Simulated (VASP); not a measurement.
# B3C (P4/mmm) in VASP: single point with PBE

Aim: the single point of B3C with PBE.

The COD entry that gives the cell may itself be a prediction, so a difference from it is no test against experiment.

Program: VASP 6.6.1. These are calculated values, not measurements. Logs are shortened: lines on timing, memory, paths and dates and some standing lists are left out, and cuts for length are marked.

## (1) The cell of the first run

The structure is tetragonal, space group P4/mmm (No. 123). Conventional cell: a = 3.018 Å, b = 3.018 Å, c = 2.724 Å, α = 90.00°, β = 90.00°, γ = 90.00°. Within 2.7 Å of B (site symmetry 4/mmm) lie 8 B at 2.03 Å and 4 C at 2.13 Å. Within 2.7 Å of B (site symmetry mmm) lie 8 B at 2.03 to 2.13 Å and 4 C at 2.03 Å. C (site symmetry 4/mmm) has 12 B at 2.03 to 2.13 Å within 2.7 Å.

## (2) Single point, PBE

Contents of INCAR:

```
SYSTEM = B3C
ALGO = Normal ; EDIFF = 1E-6
ENCUT = 600 ; GGA = PE
GGA_COMPAT = .False. ; ISIF = 2
ISMEAR = 0 ; LASPH = .True.
LCHARG = .False. ; LREAL = .False.
LWAVE = .False. ; NBANDS = 14
NELM = 120 ; PREC = Accurate
SIGMA = 0.2
```

Contents of KPOINTS:

```
k-points
0
Gamma
  5 5 7
  0 0 0
```

Contents of POSCAR:

```
B3C
1.0
    3.0179848730      0.0000000000      0.0000000000
    0.0000000000      3.0179848730      0.0000000000
    0.0000000000      0.0000000000      2.7243829390
B C
3 1
Direct
    0.0000000000      0.0000000000      0.5000000000
    0.0000000000      0.5000000000      0.0000000000
    0.5000000000      0.0000000000      0.0000000000
    0.5000000000      0.5000000000      0.5000000000
```

Potentials or basis: VASP PAW PBE potentials, release 64 (B, C).

Started as:

```console
$ cat potpaw_PBE.64/B/POTCAR potpaw_PBE.64/C/POTCAR > POTCAR
$ mpirun -np 1 vasp_std > vasp.out
```

OUTCAR:

```text
SYSTEM = B3C
   EDIFF = 1E-6
   ENCUT = 600
   GGA = PE
   ISIF = 2
   ISMEAR = 0
   LASPH = .True.
   LREAL = .False.
   NELM = 120
   PREC = Accurate

 ion  position               nearest neighbor table
   1  0.000  0.000  0.500-   2 2.03   3 2.03   2 2.03   3 2.03   2 2.03   2 2.03   3 2.03   3 2.03

   2  0.000  0.500  0.000-   1 2.03   4 2.03   1 2.03   4 2.03   1 2.03   1 2.03   4 2.03   4 2.03
                             3 2.13   3 2.13   3 2.13   3 2.13
   3  0.500  0.000  0.000-   1 2.03   4 2.03   1 2.03   4 2.03   4 2.03   4 2.03   1 2.03   1 2.03
                             2 2.13   2 2.13   2 2.13   2 2.13
   4  0.500  0.500  0.500-   2 2.03   3 2.03   2 2.03   3 2.03   3 2.03   3 2.03   2 2.03   2 2.03

  LATTYP: Found a simple tetragonal cell.
 ALAT       =     3.0179848730
 C/A-ratio  =     0.9027159027

  Lattice vectors:

 A1 = (   3.0179848730,   0.0000000000,   0.0000000000)
 A2 = (   0.0000000000,   3.0179848730,   0.0000000000)
 A3 = (   0.0000000000,   0.0000000000,   2.7243829390)

Analysis of symmetry for initial positions (statically):
=====================================================================
 Subroutine PRICEL returns:
 Original cell was already a primitive cell.

 Routine SETGRP: Setting up the symmetry group for a
 simple tetragonal supercell.

 Subroutine GETGRP returns: Found 16 space group operations
 (whereof 16 operations were pure point group operations)
 out of a pool of 16 trial point group operations.

The static configuration has the point symmetry D_4h.

Analysis of symmetry for dynamics (positions and initial velocities):
=====================================================================
 Subroutine PRICEL returns:
 Original cell was already a primitive cell.

 Routine SETGRP: Setting up the symmetry group for a
 simple tetragonal supercell.

 Subroutine GETGRP returns: Found 16 space group operations
 (whereof 16 operations were pure point group operations)
 out of a pool of 16 trial point group operations.

The dynamic configuration has the point symmetry D_4h.

 Subroutine INISYM returns: Found 16 space group operations
 (whereof 16 operations are pure point group operations),
 and found     1 'primitive' translations

----------------------------------------------------------------------------------------

                                     Primitive cell

  volume of cell :      24.8143

  direct lattice vectors                    reciprocal lattice vectors
     3.017984873  0.000000000  0.000000000     0.331346923  0.000000000  0.000000000
     0.000000000  3.017984873  0.000000000     0.000000000  0.331346923  0.000000000
     0.000000000  0.000000000  2.724382939     0.000000000  0.000000000  0.367055595

  length of vectors
     3.017984873  3.017984873  2.724382939     0.331346923  0.331346923  0.367055595

  position of ions in fractional coordinates (direct lattice)
     0.000000000  0.000000000  0.500000000
     0.000000000  0.500000000  0.000000000
     0.500000000  0.000000000  0.000000000
     0.500000000  0.500000000  0.500000000

  ion indices of the primitive-cell ions
   primitive index   ion index
                 1           1
                 2           2
                 3           3
                 4           4

----------------------------------------------------------------------------------------

 KPOINTS: k-points

Automatic generation of k-mesh.
 Grid dimensions read from file:
 generate k-points for:    5    5    7

 Generating k-lattice:

  Cartesian coordinates                     Fractional coordinates (reciprocal lattice)
     0.066269385  0.000000000  0.000000000     0.200000000  0.000000000  0.000000000
     0.000000000  0.066269385  0.000000000     0.000000000  0.200000000  0.000000000
     0.000000000  0.000000000  0.052436514     0.000000000  0.000000000  0.142857143

  Length of vectors
     0.066269385  0.066269385  0.052436514

  Shift w.r.t. Gamma in fractional coordinates (k-lattice)
     0.000000000  0.000000000  0.000000000

 Subroutine IBZKPT returns following result:
 ===========================================

 Found     24 irreducible k-points:

 Following reciprocal coordinates:
            Coordinates               Weight
  0.000000  0.000000  0.000000      1.000000
  0.200000  0.000000  0.000000      4.000000
  0.400000  0.000000  0.000000      4.000000
  0.200000  0.200000  0.000000      4.000000
  0.400000  0.200000  0.000000      8.000000
  0.400000  0.400000  0.000000      4.000000
[... 16 lines left out ...]
  0.400000  0.200000  0.428571     16.000000
  0.400000  0.400000  0.428571      8.000000
   k-points           NKPTS =     24   k-points in BZ     NKDIM =     24   number of bands    NBANDS=     14
   number of dos      NEDOS =    301   number of ions     NIONS =      4
   total plane-waves  NPLWV =  13824
   dimension x,y,z NGX =    24 NGY =   24 NGZ =   24
   dimension x,y,z NGXF=    48 NGYF=   48 NGZF=   48
   ions per type =               3   1
   NGX,Y,Z   is equivalent  to a cutoff of  13.22, 13.22, 14.65 a.u.
   NGXF,Y,Z  is equivalent  to a cutoff of  26.44, 26.44, 29.29 a.u.
 SYSTEM =  B3C
   PREC   = accura    normal or accurate (medium, high low for compatibility)
   ISTART =      0    job   : 0-new  1-cont  2-samecut
   ICHARG =      2    charge: 1-file 2-atom 10-const
   ISPIN  =      1    spin polarized calculation?
   LNONCOLLINEAR =      F non collinear calculations
   LSORBIT =      F    spin-orbit coupling
   LASPH  =      T    aspherical Exc in radial PAW
   ENCUT  =  600.0 eV  44.10 Ry    6.64 a.u.   6.03  6.03  5.44*2*pi/ulx,y,z
   NELM   =    120;   NELMIN=  2; NELMDL= -5     # of ELM steps
   EDIFF  = 0.1E-05   stopping-criterion for ELM
   LREAL  =      F    real-space projection
   EDIFFG = 0.1E-04   stopping-criterion for IOM
   NSW    =      0    number of steps for IOM
   IBRION =     -1    ionic relax: 0-MD 1-quasi-New 2-CG
   NFREE  =      0    steps in history (QN), initial steepest desc. (CG)
   ISIF   =      2    stress and relaxation
   ISYM   =      2    0-nonsym 1-usesym 2-fastsym
   POTIM  = 0.5000    time-step for ionic-motion
   TEBEG  =    0.0;   TEEND  =   0.0 temperature during run
   PSTRESS=    0.0 pullay stress
   NELECT =      13.0000    total number of electrons
   NUPDOWN=      -1.0000    fix difference up-down
   EMIN   =  10.00;   EMAX   =-10.00  energy-range for DOS
   EFERMI =   0.00;   METHOD = LEGACY
   ISMEAR =     0;   SIGMA  =   0.20  broadening in eV -4-tet -1-fermi 0-gaus
   EFERMI_NEDOS =   21; number of points for ismear=-14 and -15
   IALGO  =     38    algorithm
   IMIX   =      4    mixing-type and parameters
     AMIX     =   0.40;   BMIX     =  1.00
     AMIX_MAG =   1.60;   BMIX_MAG =  1.00
  volume/ion in A,a.u.               =       6.20        41.86
  Fermi-wavevector in a.u.,A,eV,Ry     =   1.319740  2.493948 23.697469  1.741715
  Thomas-Fermi vector in A             =   2.449617
   LORBIT       =      0    0 simple, 1 ext, 2 COOP (PROOUT), +10 PAW based schemes
   GGA     = PE    functional components
   LHFCALC =     F    Hartree Fock is set to
   AEXX    =    0.0000 exact exchange contribution
   IVDW    =     0    specifies the selected vdW correction
   LEPSILON=     F    determine dielectric tensor
   LRPA    =     F    only Hartree local field effects (RPA)
 non-spin polarized calculation
 Gauss-broadening in eV      SIGMA  =   0.20
  energy-cutoff  :      600.00
  volume of cell :       24.81
 maximum number of plane-waves:       840
   NGX = 13   NGY = 13   NGZ = 11

 number of electron      12.9999999 magnetization

 Free energy of the ion-electron system (eV)
  ---------------------------------------------------
  ext. energy  EPLUGINS =         0.00000000
  ---------------------------------------------------
  free energy    TOTEN  =       -20.47496877 eV

  energy without entropy =      -20.43845326  energy(sigma->0) =      -20.45671101

 E-fermi :  10.0798     XC(G=0): -12.9696

 val. band max:       10.0418222681   @ k =   0.4000   0.2000   0.2857
 cond. band min:      10.1547806076   @ k =   0.4000   0.2000   0.4286
 fundamental gap:      0.1129583395
 Fermi energy:        10.0797544001

 k-point     1 :       0.0000    0.0000    0.0000
  band No.  band energies     occupation
      1      -9.4596      2.00000
      2       1.9545      2.00000
      3       1.9545      2.00000
      4       4.2297      2.00000
      5       5.2325      2.00000
      6       8.4809      2.00000
      7      11.9654      0.00000
      8      12.8502      0.00000
      9      12.8502      0.00000
     10      14.0695      0.00000
     11      16.2820      0.00000
     12      16.8812      0.00000
     13      16.8812      0.00000
     14      23.9522      0.00000

 k-point     2 :       0.2000    0.0000    0.0000
  band No.  band energies     occupation
      1      -8.9403      2.00000
      2      -0.9870      2.00000
      3       2.5446      2.00000
      4       4.8063      2.00000
      5       6.6619      2.00000
      6      10.7302      0.00000
      7      10.7768      0.00000
      8      11.7168      0.00000
      9      12.7386      0.00000
     10      12.7516      0.00000
     11      15.9943      0.00000
     12      16.3000      0.00000
     13      17.0924      0.00000
     14      22.5909      0.00000
[... 343 lines left out ...]
      1      -4.1442      2.00000
      2      -1.4960      2.00000
      3      -0.8605      2.00000
      4       1.1782      2.00000
      5       4.1941      2.00000
      6       7.1152      2.00000
      7       8.1216      2.00000
      8      10.1548      0.59575
      9      13.6285      0.00000
     10      15.9964      0.00000
     11      16.5258      0.00000
     12      18.1152      0.00000
     13      19.3396      0.00000
     14      19.6542      0.00000

 k-point    24 :       0.4000    0.4000    0.4286
  band No.  band energies     occupation
      1      -2.6890      2.00000
      2      -0.1669      2.00000
      3       0.0860      2.00000
      4       0.1640      2.00000
      5       1.8898      2.00000
      6       5.1560      2.00000
      7       5.3302      2.00000
      8       6.9281      2.00000
      9      16.9100      0.00000
     10      17.4248      0.00000
     11      19.2926      0.00000
     12      20.0779      0.00000
     13      20.7379      0.00000
     14      22.0209      0.00000

------------------------ aborting loop because EDIFF is reached ----------------------------------------

  FORCE on cell =-STRESS in cart. coord.  units (eV):
  Direction    XX          YY          ZZ          XY          YZ          ZX
  --------------------------------------------------------------------------------------
  -------------------------------------------------------------------------------------
  Total       -0.0058190     -0.0058190     -0.0273307      0.0000000      0.0000000     -0.0000000
  in kB       -0.3757129     -0.3757129     -1.7646538      0.0000000      0.0000000     -0.0000000
  external PRESSURE =      -0.8386932 kB  Pullay stress =       0.0000000 kB

 VOLUME and BASIS-vectors are now :
 -----------------------------------------------------------------------------
  energy-cutoff  :      600.00
  volume of cell :       24.81
      direct lattice vectors                 reciprocal lattice vectors
     3.017984873  0.000000000  0.000000000     0.331346923  0.000000000  0.000000000
     0.000000000  3.017984873  0.000000000     0.000000000  0.331346923  0.000000000
     0.000000000  0.000000000  2.724382939     0.000000000  0.000000000  0.367055595

 POSITION                                       TOTAL-FORCE (eV/Angst)
 -----------------------------------------------------------------------------------
      0.00000      0.00000      1.36219         0.000000      0.000000      0.000000
      0.00000      1.50899      0.00000         0.000000      0.000000      0.000000
      1.50899      0.00000      0.00000         0.000000      0.000000      0.000000
      1.50899      1.50899      1.36219         0.000000      0.000000      0.000000
 -----------------------------------------------------------------------------------
    total drift:                                0.000000      0.000000     -0.000000

  FREE ENERGIE OF THE ION-ELECTRON SYSTEM (eV)
  ---------------------------------------------------
  free  energy   TOTEN  =       -20.4749687658 eV

  energy  without entropy=      -20.4384532597  energy(sigma->0) =      -20.45671101
```

Wall time 8.6 s (1 thread of AMD EPYC 9R45 (Zen 5), shared host); peak memory 0.1 GiB.

Results:

* Free energy: -20.4750 eV
* Pressure: -0.1 GPa

Stress tensor (GPa, compression positive):
```
-0.04  0.00  0.00
 0.00 -0.04  0.00
 0.00  0.00 -0.18
```

Caveat: the k points lie up to 0.42 Å⁻¹ apart.
